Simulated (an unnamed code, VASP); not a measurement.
Sr2TiC2: VASP beside the unnamed code

```xyz
5
Lattice="5.6392 0.0000 0.0000 -2.8196 4.8837 0.0000 0.0000 0.0000 4.1906" Properties=species:S:1:pos:R:3 pbc="T T T"
Sr    0.0000    3.2558    2.0953
Sr    2.8196    1.6279    2.0953
Ti    0.0000    0.0000    2.0953
C     0.0000    3.2558    0.0000
C     2.8196    1.6279    0.0000
```

Alike in both runs: task relaxation of cell and atoms; functional PBE; k mesh 6 × 6 × 4; occupations gaussian, width 0.1 eV; no spin polarisation.

|  | VASP | unnamed code |
| --- | --- | --- |
| version | VASP 6.6.1 | unnamed code |
| potentials or method | VASP PAW PBE potentials, release 64 (Sr_sv, Ti_sv, C), cutoff 600 eV | scalar-relativistic, plane waves, PAW |
| valence electrons in the cell | 40 | 40 |

VASP gave:

* gap on the k mesh at the Fermi level, each at its own relaxed structure (eV): none
* relaxed volume (Å³/atom): 30.97
* relaxed length of the cell vector where the two differ most in proportion (Å): 6.030

Question: Which values does the unnamed code return?

Answer: gap on the k mesh at the Fermi level, each at its own relaxed structure (eV): none; relaxed volume (Å³/atom): 30.54; relaxed length of the cell vector where the two differ most in proportion (Å): 5.992.

A gap of «none» marks a metal or a gap that the smearing closes.

The k mesh is coarse, so the values compare programs but aren't converged. Noted on VASP's run: the volume moved by over 15 %.

How long it took:

|  | VASP | unnamed code |
| --- | --- | --- |
| wall time | not given | 18 s |
| run on | 1 core | 1 thread |
| processor | virtual AMD Turin | Intel Xeon 6975P-C (Granite Rapids) |
| launch command | `mpirun -np 1 vasp_std > vasp.out` | `dft run input.yaml --threads 1 --pin off --max-ram 2560MiB --backend cpu --events-out ev --progress --plain --runs-dir out` |

Each time is that of a single run on a shared host, so it is rough. The unnamed code's time covers its whole relaxation, of 8 steps. The unnamed code was a development build. These times show the scale of the cost.
